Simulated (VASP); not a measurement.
# Ac2SeO2 (P-3m1) in VASP: notebook

Ac2SeO2 is run at these levels: PBE, PBEsol; tasks: relaxation of shape and atoms at fixed volume, single point.

All numbers are computed with VASP 6.6.1; they aren't measurements. Logs are shortened: lines on timing, memory, paths and dates and some standing lists are left out, and cuts for length are marked.

## 1. The cell of the first run

The structure is trigonal, space group P-3m1 (No. 164). Conventional cell: a = 4.252 Å, b = 4.252 Å, c = 7.432 Å, α = 90.00°, β = 90.00°, γ = 120.00°. Within 3.3 Å of Ac (site symmetry 3m) lie 4 O at 2.50 to 2.54 Å and 3 Se at 3.25 Å. O (site symmetry 3m) has 4 Ac at 2.50 to 2.54 Å and 3 O at 3.06 Å within 3.3 Å. Se (site symmetry -3m) has 6 Ac at 3.25 Å and 6 O at 3.72 Å and 6 Se at 4.25 Å within 4.3 Å.

## 2. Relaxation of shape and atoms at fixed volume, PBE

The input, INCAR:

```
SYSTEM = Ac2SeO2
PREC     = Accurate       ! precision mode
ENCUT    = 600            ! plane-wave cutoff, eV
EDIFF    = 1E-7           ! SCF threshold, eV
ISMEAR   = 0              ! smearing method
SIGMA    = 0.05           ! smearing width, eV
LREAL    = .FALSE.        ! projectors in reciprocal space
LASPH    = .TRUE.         ! aspherical terms in the spheres
NELM     = 100            ! most SCF steps
ALGO     = Normal         ! electronic algorithm
ISIF     = 4              ! what is computed and relaxed
LWAVE    = .FALSE.        ! write WAVECAR
LCHARG   = .FALSE.        ! write CHGCAR
GGA      = PE             ! functional
IBRION   = 2              ! ionic algorithm
NSW      = 60             ! ionic steps
EDIFFG   = -0.01          ! ionic threshold
```

The input, KPOINTS:

```
Automatic mesh
0
G
  6 6 4
  0 0 0
```

The input, POSCAR:

```
Ac2SeO2
1.0
    4.2521785918      0.0000000000      0.0000000000
   -2.1260892959      3.6824946819      0.0000000000
    0.0000000000      0.0000000000      7.4320025219
Ac O Se
2 2 1
Direct
    0.3333333333      0.6666666667      0.2867731192
    0.6666666667      0.3333333333      0.7132268808
    0.3333333333      0.6666666667      0.6233994033
    0.6666666667      0.3333333333      0.3766005967
    0.0000000000      0.0000000000      0.0000000000
```

Potentials or basis: VASP PAW PBE potentials, release 64 (Ac, O, Se).

Started as:

```
cat potpaw_PBE.64/Ac/POTCAR potpaw_PBE.64/O/POTCAR potpaw_PBE.64/Se/POTCAR > POTCAR
mpirun -np 1 vasp_std > vasp.out
```

OUTCAR:

```text
SYSTEM = Ac2SeO2
   PREC = Accurate
   ENCUT = 600
   EDIFF = 1E-7
   ISMEAR = 0
   LREAL = .FALSE.
   LASPH = .TRUE.
   NELM = 100
   ISIF = 4
   GGA = PE
   IBRION = 2
   NSW = 60
   EDIFFG = -0.01

 ion  position               nearest neighbor table
   1  0.333  0.667  0.287-   3 2.50   4 2.54   4 2.54   4 2.54
   2  0.667  0.333  0.713-   4 2.50   3 2.54   3 2.54   3 2.54
   3  0.333  0.667  0.623-   1 2.50   2 2.54   2 2.54   2 2.54
   4  0.667  0.333  0.377-   2 2.50   1 2.54   1 2.54   1 2.54
   5  0.000  0.000  0.000-

  LATTYP: Found a hexagonal cell.
 ALAT       =     4.2521785918
 C/A-ratio  =     1.7478105309

  Lattice vectors:

 A1 = (   4.2521785918,   0.0000000000,   0.0000000000)
 A2 = (  -2.1260892959,   3.6824946819,   0.0000000000)
 A3 = (   0.0000000000,   0.0000000000,   7.4320025219)

Analysis of symmetry for initial positions (statically):
=====================================================================
 Subroutine PRICEL returns:
 Original cell was already a primitive cell.

 Routine SETGRP: Setting up the symmetry group for a
 hexagonal supercell.

 Subroutine GETGRP returns: Found 12 space group operations
 (whereof 12 operations were pure point group operations)
 out of a pool of 24 trial point group operations.

The static configuration has the point symmetry D_3d.

Analysis of symmetry for dynamics (positions and initial velocities):
=====================================================================
 Subroutine PRICEL returns:
 Original cell was already a primitive cell.

 Routine SETGRP: Setting up the symmetry group for a
 hexagonal supercell.

 Subroutine GETGRP returns: Found 12 space group operations
 (whereof 12 operations were pure point group operations)
 out of a pool of 24 trial point group operations.

The dynamic configuration has the point symmetry D_3d.

 Subroutine INISYM returns: Found 12 space group operations
 (whereof 12 operations are pure point group operations),
 and found     1 'primitive' translations

----------------------------------------------------------------------------------------

                                     Primitive cell

  volume of cell :     116.3749

  direct lattice vectors                    reciprocal lattice vectors
     4.252178592  0.000000000  0.000000000     0.235173565  0.135777521  0.000000000
    -2.126089296  3.682494682  0.000000000     0.000000000  0.271555043  0.000000000
     0.000000000  0.000000000  7.432002522     0.000000000  0.000000000  0.134553237

  length of vectors
     4.252178592  4.252178592  7.432002522     0.271555043  0.271555043  0.134553237

  position of ions in fractional coordinates (direct lattice)
     0.333333333  0.666666667  0.286773119
     0.666666667  0.333333333  0.713226881
     0.333333333  0.666666667  0.623399403
     0.666666667  0.333333333  0.376600597
     0.000000000  0.000000000  0.000000000

  ion indices of the primitive-cell ions
   primitive index   ion index
                 1           1
                 2           2
                 3           3
                 4           4
                 5           5

----------------------------------------------------------------------------------------

 KPOINTS: Automatic mesh

[... 62 lines left out ...]
   LSORBIT =      F    spin-orbit coupling
   LASPH  =      T    aspherical Exc in radial PAW
   ENCUT  =  600.0 eV  44.10 Ry    6.64 a.u.   8.49  8.49 14.84*2*pi/ulx,y,z
   NELM   =    100;   NELMIN=  2; NELMDL= -5     # of ELM steps
   EDIFF  = 0.1E-06   stopping-criterion for ELM
   LREAL  =      F    real-space projection
   EDIFFG = -.1E-01   stopping-criterion for IOM
   NSW    =     60    number of steps for IOM
   IBRION =      2    ionic relax: 0-MD 1-quasi-New 2-CG
   NFREE  =      1    steps in history (QN), initial steepest desc. (CG)
   ISIF   =      4    stress and relaxation
   ISYM   =      2    0-nonsym 1-usesym 2-fastsym
   POTIM  = 0.5000    time-step for ionic-motion
   TEBEG  =    0.0;   TEEND  =   0.0 temperature during run
   PSTRESS=    0.0 pullay stress
   NELECT =      40.0000    total number of electrons
   NUPDOWN=      -1.0000    fix difference up-down
   EMIN   =  10.00;   EMAX   =-10.00  energy-range for DOS
[... 5 lines left out ...]
     AMIX     =   0.40;   BMIX     =  1.00
     AMIX_MAG =   1.60;   BMIX_MAG =  1.00
  volume/ion in A,a.u.               =      23.27       157.07
  Fermi-wavevector in a.u.,A,eV,Ry     =   1.146767  2.167074 17.892660  1.315073
  Thomas-Fermi vector in A             =   2.283449
   LORBIT       =      0    0 simple, 1 ext, 2 COOP (PROOUT), +10 PAW based schemes
   GGA     = PE    functional components
   LHFCALC =     F    Hartree Fock is set to
   AEXX    =    0.0000 exact exchange contribution
   IVDW    =     0    specifies the selected vdW correction
   LEPSILON=     F    determine dielectric tensor
   LRPA    =     F    only Hartree local field effects (RPA)
 conjugate gradient relaxation of ions
 non-spin polarized calculation
 Gauss-broadening in eV      SIGMA  =   0.05
  energy-cutoff  :      600.00
  volume of cell :      116.37
 maximum number of plane-waves:      3954
 NGX is ok and might be reduce to    36
   NGX = 17   NGY = 17   NGZ = 29

--------------------------------------- Ionic step        1  -------------------------------------------

 number of electron      40.0000002 magnetization

 Free energy of the ion-electron system (eV)
  ---------------------------------------------------
  ext. energy  EPLUGINS =         0.00000000
  ---------------------------------------------------
  free energy    TOTEN  =       -36.81630214 eV

  energy without entropy =      -36.81630214  energy(sigma->0) =      -36.81630214

------------------------ aborting loop because EDIFF is reached ----------------------------------------

  FORCE on cell =-STRESS in cart. coord.  units (eV):
  Direction    XX          YY          ZZ          XY          YZ          ZX
  --------------------------------------------------------------------------------------
  -------------------------------------------------------------------------------------
  Total       -0.0857916     -0.0857916     -0.0231856      0.0000000      0.0000000      0.0000000
  in kB       -1.1811250     -1.1811250     -0.3192049      0.0000000      0.0000000      0.0000000
  external PRESSURE =      -0.8938183 kB  Pullay stress =       0.0000000 kB

 VOLUME and BASIS-vectors are now :
 -----------------------------------------------------------------------------
  energy-cutoff  :      600.00
  volume of cell :      116.37
      direct lattice vectors                 reciprocal lattice vectors
     4.252178592  0.000000000  0.000000000     0.235173565  0.135777521  0.000000000
    -2.126089296  3.682494682  0.000000000     0.000000000  0.271555043  0.000000000
     0.000000000  0.000000000  7.432002522     0.000000000  0.000000000  0.134553237

 POSITION                                       TOTAL-FORCE (eV/Angst)
 -----------------------------------------------------------------------------------
     -0.00000      2.45500      2.13130         0.000000     -0.000000      0.005506
      2.12609      1.22750      5.30070         0.000000      0.000000     -0.005506
     -0.00000      2.45500      4.63311        -0.000000     -0.000000      0.012350
      2.12609      1.22750      2.79890         0.000000      0.000000     -0.012350
      0.00000      0.00000      0.00000         0.000000      0.000000     -0.000000
 -----------------------------------------------------------------------------------
    total drift:                               -0.000000      0.000000      0.000000

  FREE ENERGIE OF THE ION-ELECTRON SYSTEM (eV)
  ---------------------------------------------------
  free  energy   TOTEN  =       -36.8163021431 eV

  energy  without entropy=      -36.8163021431  energy(sigma->0) =      -36.81630214

--------------------------------------- Ionic step        2  -------------------------------------------

 number of electron      40.0000002 magnetization

 Free energy of the ion-electron system (eV)
  ---------------------------------------------------
  ext. energy  EPLUGINS =         0.00000000
  ---------------------------------------------------
  free energy    TOTEN  =       -36.81632306 eV

  energy without entropy =      -36.81632306  energy(sigma->0) =      -36.81632306

 E-fermi :   4.6277     XC(G=0):  -9.7884

 val. band max:        4.3701278952   @ k =   0.0000   0.0000   0.5000
 cond. band min:       6.7334694436   @ k =   0.0000   0.0000   0.0000
 fundamental gap:      2.3633415484
 Fermi energy:         4.6277074218

 k-point     1 :       0.0000    0.0000    0.0000
  band No.  band energies     occupation
      1     -28.6968      2.00000
      2     -28.6261      2.00000
      3     -12.6450      2.00000
      4     -11.9075      2.00000
      5      -8.5955      2.00000
      6      -8.4179      2.00000
[... 637 lines left out ...]
     23       9.7848      0.00000
     24       9.7848      0.00000

------------------------ aborting loop because EDIFF is reached ----------------------------------------

  FORCE on cell =-STRESS in cart. coord.  units (eV):
  Direction    XX          YY          ZZ          XY          YZ          ZX
  --------------------------------------------------------------------------------------
  -------------------------------------------------------------------------------------
  Total       -0.0721604     -0.0721604     -0.0713267      0.0000000      0.0000000      0.0000000
  in kB       -0.9934589     -0.9934589     -0.9819814      0.0000000      0.0000000      0.0000000
  external PRESSURE =      -0.9896331 kB  Pullay stress =       0.0000000 kB

 VOLUME and BASIS-vectors are now :
 -----------------------------------------------------------------------------
  energy-cutoff  :      600.00
  volume of cell :      116.37
      direct lattice vectors                 reciprocal lattice vectors
     4.251322580  0.000000000  0.000000000     0.235220918  0.135804860  0.000000000
    -2.125661290  3.681753354  0.000000000     0.000000000  0.271609721  0.000000000
     0.000000000  0.000000000  7.434995720     0.000000000  0.000000000  0.134499069

 POSITION                                       TOTAL-FORCE (eV/Angst)
 -----------------------------------------------------------------------------------
     -0.00000      2.45450      2.13242         0.000000      0.000000      0.000188
      2.12566      1.22725      5.30257        -0.000000     -0.000000     -0.000188
     -0.00000      2.45450      4.63557         0.000000      0.000000      0.006490
      2.12566      1.22725      2.79943        -0.000000     -0.000000     -0.006490
      0.00000      0.00000      7.43500         0.000000      0.000000      0.000000
 -----------------------------------------------------------------------------------
    total drift:                                0.000000      0.000000     -0.000000

  FREE ENERGIE OF THE ION-ELECTRON SYSTEM (eV)
  ---------------------------------------------------
  free  energy   TOTEN  =       -36.8163230599 eV

  energy  without entropy=      -36.8163230599  energy(sigma->0) =      -36.81632306

 reached required accuracy - stopping structural energy minimisation
```

Run time: 2.3 min. Hardware: 1 thread of Intel Xeon Platinum 8124M at 3.00GHz (Skylake/Cascade Lake), shared host; peak memory 0.34 GiB.

What came out:

```yaml
Free_energy: -36.8163 eV
Energy_gained_by_relaxing: 0.0 meV/atom
Ionic_steps: 2
Pressure_after_relaxing: -0.1 GPa
Largest_force_after_relaxing: 0.006 eV/Å
Band_gap_on_the_k_mesh: 2.36 eV (least direct gap 2.47 eV)
```

Forces on the atoms (eV/Å):
```
Ac   0.000  0.000  0.000
Ac   0.000  0.000  0.000
O    0.000  0.000  0.006
O    0.000  0.000 -0.006
Se   0.000  0.000  0.000
```

Final structure:
```
Ac O Se
1.0
     4.25132    0.00000    0.00000
    -2.12566    3.68175    0.00000
     0.00000    0.00000    7.43500
Ac O Se
2 2 1
Direct
  0.33333 0.66667 0.28681
  0.66667 0.33333 0.71319
  0.33333 0.66667 0.62348
  0.66667 0.33333 0.37652
  0.00000 0.00000 0.00000
```

Caveat: spin-orbit coupling is left out, which moves the levels of the heavy elements.

## 3. Single point, PBEsol

The input, INCAR:

```
SYSTEM = Ac2SeO2
PREC = Accurate ; ENCUT = 520
EDIFF = 1E-7 ; ISMEAR = 0
SIGMA = 0.05 ; LREAL = .False.
LASPH = .True. ; NELM = 100
ALGO = Normal ; ISIF = 2
LWAVE = .False. ; LCHARG = .False.
GGA = PS ; NBANDS = 28
```

The input, KPOINTS:

```
regular mesh
0
Gamma
  6 6 4
  0 0 0
```

POSCAR is that of step 2.

Potentials or basis: VASP PAW PBE potentials, release 64 (Ac, O, Se).

Started as:

```
cat potpaw_PBE.64/Ac/POTCAR potpaw_PBE.64/O/POTCAR potpaw_PBE.64/Se/POTCAR > POTCAR
mpirun -np 1 vasp_std > vasp.out
```

It took 85 s on 1 thread of Intel Xeon Platinum 8124M at 3.00GHz (Skylake/Cascade Lake), shared host; peak memory 0.29 GiB.

Results (log left out):

| Property | Result |
| --- | --- |
| Free energy | -38.6263 eV |
| Pressure | -3.4 GPa |
| Largest force | 0.148 eV/Å |
| Band gap on the k mesh | 2.21 eV (least direct gap 2.32 eV) |

Forces in eV/Å, atoms in the order of the input:
```
Ac   0.000  0.000  0.148
Ac   0.000  0.000 -0.148
O    0.000  0.000 -0.023
O    0.000  0.000  0.023
Se   0.000  0.000  0.000
```

Stress tensor (GPa, compression positive):
```
-3.36  0.00  0.00
 0.00 -3.36  0.00
 0.00  0.00 -3.43
```

Levels at points of the mesh, in eV from the valence-band top:
| k point | band 16 | band 17 | band 18 | band 19 | band 20 | band 21 | band 22 | band 23 | band 24 | band 25 |
| --- | --- | --- | --- | --- | --- | --- | --- | --- | --- | --- |
| (0.00, 0.00, 0.00) | -2.51 | -2.39 | -0.50 | -0.10 | -0.10 | 2.21 | 3.99 | 4.52 | 4.52 | 5.55 |
| (0.50, 0.00, 0.00) | -1.56 | -1.47 | -1.38 | -0.93 | -0.43 | 2.84 | 4.46 | 5.21 | 5.38 | 5.98 |
| (0.00, 0.00, 0.50) | -2.41 | -1.67 | -1.65 | 0.00 | 0.00 | 3.18 | 3.68 | 4.90 | 4.90 | 4.92 |
| (0.50, 0.00, 0.50) | -1.73 | -1.45 | -1.34 | -0.63 | -0.56 | 3.50 | 3.57 | 5.29 | 5.36 | 6.29 |

Caveat: the cell stands under tension; the PAW data sets were made with another functional, which shifts forces and pressure a little; spin-orbit coupling is left out, which moves the levels of the heavy elements.
